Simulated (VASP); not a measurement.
# MoSeS in VASP: notebook

Aim: see how the results for MoSeS move with the level of theory and the settings. Levels: PBE0, PBE. Tasks: single point.

Everything below comes from runs of VASP 6.6.1. Logs are shortened: lines on timing, memory, paths and dates and some standing lists are left out, and cuts for length are marked.

### Step 1. The cell of the first run

The cell holds a slab with vacuum, 3 atoms: a = 3.253 Å, b = 3.253 Å, c = 30.291 Å, α = 90.00°, β = 90.00°, γ = 120.00°.

### Step 2. Single point, PBE0

Contents of POSCAR:

```
MoSeS
1.0
    3.2525386376      0.0000000000      0.0000000000
   -1.6262693188      2.8167810870      0.0000000000
    0.0000000000      0.0000000000     30.2913619384
Mo S Se
1 1 1
Direct
    0.0000000000      0.0000000000      0.2996197720
    0.3333333333      0.6666666667      0.3495396330
    0.6666666667      0.3333333333      0.2421838122
```

Contents of INCAR.step1:

```
SYSTEM = MoSeS
  PREC = Accurate
  ENCUT = 400
  EDIFF = 1E-5
  ISMEAR = -1
  SIGMA = 0.02
  LREAL = .FALSE.
  LASPH = .TRUE.
  NELM = 120
  ALGO = Normal
  ISIF = 2
  LWAVE = .TRUE.
  LCHARG = .FALSE.
  LDIPOL = .TRUE.
  IDIPOL = 3
  DIPOL = 0.5 0.5 0.297
  GGA = PE
  NBANDS = 20
  GGA_COMPAT = .FALSE.
  NELMDL = -8
```

Contents of INCAR.step2:

```
SYSTEM = MoSeS
  PREC = Accurate
  ENCUT = 400
  EDIFF = 1E-6
  ISMEAR = -1
  SIGMA = 0.02
  LREAL = .FALSE.
  LASPH = .TRUE.
  NELM = 120
  ALGO = Normal
  ISIF = 2
  LWAVE = .FALSE.
  LCHARG = .FALSE.
  LDIPOL = .TRUE.
  IDIPOL = 3
  DIPOL = 0.5 0.5 0.297
  GGA = PE
  LHFCALC = .TRUE.
  AEXX = 0.25
  PRECFOCK = Normal
  ISTART = 1
  NBANDS = 20
  GGA_COMPAT = .FALSE.
```

Contents of KPOINTS:

```
Automatic mesh
0
G
  6 6 1
  0 0 0
```

Potentials or basis: VASP PAW PBE potentials, release 64 (Mo_sv, S, Se).

Started as:

```bash
$ cat potpaw_PBE.64/Mo_sv/POTCAR potpaw_PBE.64/S/POTCAR potpaw_PBE.64/Se/POTCAR > POTCAR
$ cp INCAR.step1 INCAR
$ mpirun -np 1 vasp_std > vasp.out
$ cp INCAR.step2 INCAR
$ mpirun -np 1 vasp_std > vasp.out
```

OUTCAR:

```text
SYSTEM = MoSeS
   PREC = Accurate
   ENCUT = 400
   EDIFF = 1E-6
   ISMEAR = -1
   LREAL = .FALSE.
   LASPH = .TRUE.
   NELM = 120
   ISIF = 2
   GGA = PE
   LHFCALC = .TRUE.
   AEXX = 0.25
   PRECFOCK = Normal
   ISTART = 1

 ion  position               nearest neighbor table
   1  0.000  0.000  0.300-   2 2.41   2 2.41   2 2.41   3 2.56   3 2.56   3 2.56
   2  0.333  0.667  0.350-   1 2.41   1 2.41   1 2.41
   3  0.667  0.333  0.242-   1 2.56   1 2.56   1 2.56

  LATTYP: Found a hexagonal cell.
 ALAT       =     3.2525386376
 C/A-ratio  =     9.3131443815

  Lattice vectors:

 A1 = (   3.2525386376,   0.0000000000,   0.0000000000)
 A2 = (  -1.6262693188,   2.8167810870,   0.0000000000)
 A3 = (   0.0000000000,   0.0000000000,  30.2913619384)

Analysis of symmetry for initial positions (statically):
=====================================================================
 Subroutine PRICEL returns:
 Original cell was already a primitive cell.

 Routine SETGRP: Setting up the symmetry group for a
 hexagonal supercell.

 Subroutine GETGRP returns: Found  6 space group operations
 (whereof  6 operations were pure point group operations)
 out of a pool of 24 trial point group operations.

The static configuration has the point symmetry C_3v.

Analysis of symmetry for dynamics (positions and initial velocities):
=====================================================================
 Subroutine PRICEL returns:
 Original cell was already a primitive cell.

 Routine SETGRP: Setting up the symmetry group for a
 hexagonal supercell.

 Subroutine GETGRP returns: Found  6 space group operations
 (whereof  6 operations were pure point group operations)
 out of a pool of 24 trial point group operations.

The dynamic configuration has the point symmetry C_3v.

 Subroutine INISYM returns: Found  6 space group operations
 (whereof  6 operations are pure point group operations),
 and found     1 'primitive' translations

----------------------------------------------------------------------------------------

                                     Primitive cell

  volume of cell :     277.5200

  direct lattice vectors                    reciprocal lattice vectors
     3.252538638  0.000000000  0.000000000     0.307452151  0.177507582  0.000000000
    -1.626269319  2.816781087  0.000000000     0.000000000  0.355015164  0.000000000
     0.000000000  0.000000000 30.291361938     0.000000000  0.000000000  0.033012712

  length of vectors
     3.252538638  3.252538638 30.291361938     0.355015164  0.355015164  0.033012712

  position of ions in fractional coordinates (direct lattice)
     0.000000000  0.000000000  0.299619772
     0.333333333  0.666666667  0.349539633
     0.666666667  0.333333333  0.242183812

  ion indices of the primitive-cell ions
   primitive index   ion index
                 1           1
                 2           2
                 3           3

----------------------------------------------------------------------------------------

 KPOINTS: Automatic mesh

Automatic generation of k-mesh.
 Grid dimensions read from file:
 generate k-points for:    6    6    1

 Generating k-lattice:

  Cartesian coordinates                     Fractional coordinates (reciprocal lattice)
     0.051242025  0.029584597  0.000000000     0.166666667 -0.000000000  0.000000000
     0.000000000  0.059169194  0.000000000     0.000000000  0.166666667  0.000000000
     0.000000000  0.000000000  0.033012712     0.000000000  0.000000000  1.000000000

  Length of vectors
     0.059169194  0.059169194  0.033012712

  Shift w.r.t. Gamma in fractional coordinates (k-lattice)
     0.000000000  0.000000000  0.000000000

 Subroutine IBZKPT returns following result:
 ===========================================

 Found      7 irreducible k-points:

 Following reciprocal coordinates:
            Coordinates               Weight
  0.000000  0.000000  0.000000      1.000000
  0.166667  0.000000  0.000000      6.000000
  0.333333  0.000000  0.000000      6.000000
  0.500000  0.000000  0.000000      3.000000
  0.166667  0.166667  0.000000      6.000000
  0.333333  0.166667  0.000000     12.000000
  0.333333  0.333333  0.000000      2.000000
   k-points           NKPTS =      7   k-points in BZ     NKDIM =     36   number of bands    NBANDS=     20
   number of dos      NEDOS =    301   number of ions     NIONS =      3
   total plane-waves  NPLWV = 115200
   dimension x,y,z NGX =    24 NGY =   24 NGZ =  200
   dimension x,y,z NGXF=    48 NGYF=   48 NGZF=  400
   ions per type =               1   1   1
   NGX,Y,Z   is equivalent  to a cutoff of  12.27, 12.27, 10.98 a.u.
   NGXF,Y,Z  is equivalent  to a cutoff of  24.53, 24.53, 21.95 a.u.
 SYSTEM =  MoSeS
   PREC   = accura    normal or accurate (medium, high low for compatibility)
   ISTART =      1    job   : 0-new  1-cont  2-samecut
   ICHARG =      0    charge: 1-file 2-atom 10-const
   ISPIN  =      1    spin polarized calculation?
   LNONCOLLINEAR =      F non collinear calculations
   LSORBIT =      F    spin-orbit coupling
   LASPH  =      T    aspherical Exc in radial PAW
   ENCUT  =  400.0 eV  29.40 Ry    5.42 a.u.   5.30  5.30 49.40*2*pi/ulx,y,z
   NELM   =    120;   NELMIN=  2; NELMDL=  0     # of ELM steps
   EDIFF  = 0.1E-05   stopping-criterion for ELM
   LREAL  =      F    real-space projection
   EDIFFG = 0.1E-04   stopping-criterion for IOM
   NSW    =      0    number of steps for IOM
   IBRION =     -1    ionic relax: 0-MD 1-quasi-New 2-CG
   NFREE  =      0    steps in history (QN), initial steepest desc. (CG)
   ISIF   =      2    stress and relaxation
   ISYM   =      3    0-nonsym 1-usesym 2-fastsym
   POTIM  = 0.5000    time-step for ionic-motion
   TEBEG  =    0.0;   TEEND  =   0.0 temperature during run
   PSTRESS=    0.0 pullay stress
   NELECT =      26.0000    total number of electrons
   NUPDOWN=      -1.0000    fix difference up-down
   EMIN   =  10.00;   EMAX   =-10.00  energy-range for DOS
   EFERMI =   0.00;   METHOD = LEGACY
   ISMEAR =    -1;   SIGMA  =   0.02  broadening in eV -4-tet -1-fermi 0-gaus
   EFERMI_NEDOS =   21; number of points for ismear=-14 and -15
   IALGO  =     38    algorithm
   IMIX   =      1    mixing-type and parameters
     AMIX     =   0.40;   BMIX     =  1.00
     AMIX_MAG =   1.60;   BMIX_MAG =  1.00
  volume/ion in A,a.u.               =      92.51       624.27
  Fermi-wavevector in a.u.,A,eV,Ry     =   0.743535  1.405077  7.521894  0.552844
  Thomas-Fermi vector in A             =   1.838673
   LORBIT       =      0    0 simple, 1 ext, 2 COOP (PROOUT), +10 PAW based schemes
   GGA     = PE    functional components
   LHFCALC =     T    Hartree Fock is set to
   PRECFOCK=normal    Normal, Fast or Accurate (Low or Medium for compatibility)
   ENCUT4O =  -1.0   cutoff for four orbital integrals eV
   NKREDX  =     1    reduce k-point grid by
   NKREDY  =     1    reduce k-point grid by
   NKREDZ  =     1    reduce k-point grid by
   AEXX    =    0.2500 exact exchange contribution
   HFSCREEN=    0.0000 screening length (either q_TF or 0.3 A-1)
   HFSCREENC=   0.0000 screening length for correlation (either q_TF or 0.3 A-1)
   ENCUTFOCK=  -1.0 apply spherical cutoff to Coloumb kernel
   IVDW    =     0    specifies the selected vdW correction
   LEPSILON=     F    determine dielectric tensor
   LRPA    =     F    only Hartree local field effects (RPA)
 non-spin polarized calculation
  energy-cutoff  :      400.00
  volume of cell :      277.52
 maximum number of plane-waves:      5079
 NGX is ok and might be reduce to    24
  NGX = 16; NGY = 16; NGZ =150

 number of electron      26.0000003 magnetization

 dipolmoment           0.000000      0.000000      0.030828 electrons x Angstroem

 Free energy of the ion-electron system (eV)
  ---------------------------------------------------
  ext. energy  EPLUGINS =         0.00000000
  ---------------------------------------------------
  free energy    TOTEN  =       -26.31693190 eV

  energy without entropy =      -26.31693189  energy(sigma->0) =      -26.31693189

 E-fermi :  -2.2963     XC(G=0):  -2.0117

 val. band max:       -2.6528509464   @ k =   0.0000   0.0000   0.0000
 cond. band min:      -1.9183229543   @ k =   0.1667   0.1667   0.0000
 fundamental gap:      0.7345279921
 Fermi energy:        -2.2962716939

 k-point     1 :       0.0000    0.0000    0.0000
  band No.  band energies     occupation
      1     -68.9927      2.00000
      2     -41.5980      2.00000
      3     -41.5374      2.00000
      4     -41.5374      2.00000
      5     -19.6230      2.00000
      6     -18.3807      2.00000
[... 12 lines left out ...]
     19       2.4731      0.00000
     20       2.7230      0.00000

 k-point     2 :       0.1667    0.0000    0.0000
  band No.  band energies     occupation
      1     -68.9840      2.00000
      2     -41.6326      2.00000
      3     -41.5795      2.00000
      4     -41.5597      2.00000
      5     -19.1815      2.00000
      6     -18.2115      2.00000
[... 12 lines left out ...]
     19       3.0154      0.00000
     20       3.2824      0.00000

 k-point     3 :       0.3333    0.0000    0.0000
  band No.  band energies     occupation
      1     -68.9665      2.00000
      2     -41.8161      2.00000
      3     -41.6044      2.00000
      4     -41.5422      2.00000
      5     -18.1961      2.00000
      6     -17.7455      2.00000
[... 12 lines left out ...]
     19       4.5248      0.00000
     20       4.6104      0.00000

 k-point     4 :       0.5000    0.0000    0.0000
  band No.  band energies     occupation
      1     -68.9578      2.00000
      2     -41.9059      2.00000
      3     -41.6268      2.00000
      4     -41.5232      2.00000
      5     -17.8462      2.00000
      6     -17.1522      2.00000
[... 12 lines left out ...]
     19       4.2643      0.00000
     20       5.3882      0.00000

 k-point     5 :       0.1667    0.1667    0.0000
  band No.  band energies     occupation
      1     -68.9709      2.00000
      2     -41.7535      2.00000
      3     -41.6107      2.00000
      4     -41.5516      2.00000
      5     -18.4234      2.00000
      6     -17.9262      2.00000
[... 12 lines left out ...]
     19       4.0664      0.00000
     20       4.2947      0.00000

 k-point     6 :       0.3333    0.1667    0.0000
  band No.  band energies     occupation
      1     -68.9578      2.00000
      2     -41.8594      2.00000
      3     -41.6737      2.00000
      4     -41.5234      2.00000
      5     -17.7031      2.00000
      6     -17.3486      2.00000
[... 12 lines left out ...]
     19       5.0589      0.00000
     20       5.6746      0.00000

 k-point     7 :       0.3333    0.3333    0.0000
  band No.  band energies     occupation
      1     -68.9535      2.00000
      2     -41.7968      2.00000
      3     -41.7934      2.00000
      4     -41.5140      2.00000
      5     -17.3047      2.00000
      6     -17.2731      2.00000
[... 12 lines left out ...]
     19       6.2939      0.00000
     20       6.4147      0.00000

------------------------ aborting loop because EDIFF is reached ----------------------------------------

 vacuum level on the upper side and lower side of the slab       (xc-potential included)         0.292        -0.305

  FORCE on cell =-STRESS in cart. coord.  units (eV):
  Direction    XX          YY          ZZ          XY          YZ          ZX
  --------------------------------------------------------------------------------------
  -------------------------------------------------------------------------------------
  Total       -1.2773738     -1.2773738     -1.3073268      0.0000000     -0.0000000      0.0000000
  in kB       -7.3745282     -7.3745282     -7.5474522      0.0000000     -0.0000000      0.0000000
  external PRESSURE =      -7.4321695 kB  Pullay stress =       0.0000000 kB

 VOLUME and BASIS-vectors are now :
 -----------------------------------------------------------------------------
  energy-cutoff  :      400.00
  volume of cell :      277.52
      direct lattice vectors                 reciprocal lattice vectors
     3.252538638  0.000000000  0.000000000     0.307452151  0.177507582  0.000000000
    -1.626269319  2.816781087  0.000000000     0.000000000  0.355015164  0.000000000
     0.000000000  0.000000000 30.291361938     0.000000000  0.000000000  0.033012712

 POSITION                                       TOTAL-FORCE (eV/Angst)
 -----------------------------------------------------------------------------------
      0.00000      0.00000      9.07589        -0.000000     -0.000000     -0.273617
     -0.00000      1.87785     10.58803         0.000000     -0.000000     -0.219844
      1.62627      0.93893      7.33608        -0.000000      0.000000      0.493461
 -----------------------------------------------------------------------------------
    total drift:                               -0.000005      0.000003      0.000969

  FREE ENERGIE OF THE ION-ELECTRON SYSTEM (eV)
  ---------------------------------------------------
  free  energy   TOTEN  =       -26.3169318951 eV

  energy  without entropy=      -26.3169318935  energy(sigma->0) =      -26.31693189

 vacuum level on the upper side and lower side of the slab         2.786         2.177
```

It took 10 min on 1 thread of Intel Xeon 6975P-C (Granite Rapids), shared host; peak memory 0.36 GiB.

Results:

```yaml
Free_energy: -26.3169 eV
Largest_force: 0.493 eV/Å
Band_gap_on_the_k_mesh: zero (band 13 reaches -1.65 eV, above the bottom of band 14 at -2.65 eV)
```

Forces in eV/Å, atoms in the order of the input:
```
Mo   0.000  0.000 -0.274
S    0.000  0.000 -0.220
Se   0.000  0.000  0.493
```

Levels at points of the mesh, in eV from the Fermi level:
| k point | band 10 | band 11 | band 12 | band 13 | band 14 | band 15 | band 16 | band 17 |
| --- | --- | --- | --- | --- | --- | --- | --- | --- |
| (0.00, 0.00, 0.00) | -4.20 | -1.64 | -1.64 | -1.58 | -0.36 | -0.36 | 4.07 | 4.07 |
| (0.50, 0.00, 0.00) | -5.15 | -4.08 | -2.97 | -2.29 | 1.47 | 2.21 | 4.08 | 4.60 |

Caveat: the k points lie up to 0.37 Å⁻¹ apart; the PAW data sets were made with another functional, which shifts forces and pressure a little.

[end of part 1 of 2]
